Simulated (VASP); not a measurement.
A run of VASP 6.6.1:

POSCAR

```
WSe2
1.0
    3.2021989567      0.0000000000      0.0000000000
   -1.6010994783      2.7731856445      0.0000000000
    0.0000000000      0.0000000000     12.2062025266
W Se
2 4
Direct
    0.3333333333      0.6666666667      0.2500000000
    0.6666666667      0.3333333333      0.7500000000
    0.3333333333      0.6666666667      0.6147045430
    0.6666666667      0.3333333333      0.1147045430
    0.3333333333      0.6666666667      0.8852954570
    0.6666666667      0.3333333333      0.3852954570
```

The input INCAR.step1:

```
PREC = Accurate ; ENCUT = 600
ISMEAR = 0 ; SIGMA = 0.02
LREAL = F ; LASPH = T
NELM = 80 ; GGA = PE
ALGO = Normal ; EDIFF = 1E-4
LWAVE = T ; LCHARG = F
```

File INCAR.step2:

```
PREC = Accurate ; ENCUT = 600
EDIFF = 1E-6 ; ISMEAR = 0
SIGMA = 0.02 ; LREAL = F
LASPH = T ; NELM = 80
ALGO = Normal ; ISIF = 4
LWAVE = F ; LCHARG = F
METAGGA = R2SCAN ; LMIXTAU = T
IVDW = 12 ; VDW_S6 = 1.0
VDW_S8 = 0.78981345 ; VDW_A1 = 0.49484001
VDW_A2 = 5.73083694 ; IBRION = 2
NSW = 50 ; EDIFFG = -0.01
ISTART = 1
```

The input KPOINTS:

```
Automatic mesh
0
Gamma
  9 9 2
```

Potentials or basis: VASP PAW PBE potentials, release 64 (W_sv, Se).

Launch:

```sh
$ cat potpaw_PBE.64/W_sv/POTCAR potpaw_PBE.64/Se/POTCAR > POTCAR
$ cp INCAR.step1 INCAR
$ mpirun -np 1 vasp_std > vasp.out
$ cp INCAR.step2 INCAR
$ mpirun -np 1 vasp_std > vasp.out
```

Hardware: 1 thread of Intel Xeon 8259CL (shared host).

Question: Estimate the wall time of this run.

Answer: Run time: 46 min on 1 thread of Intel Xeon 8259CL, with other jobs on the host, peak memory 0.35 GiB. Counts: k points 24, ion steps 5.
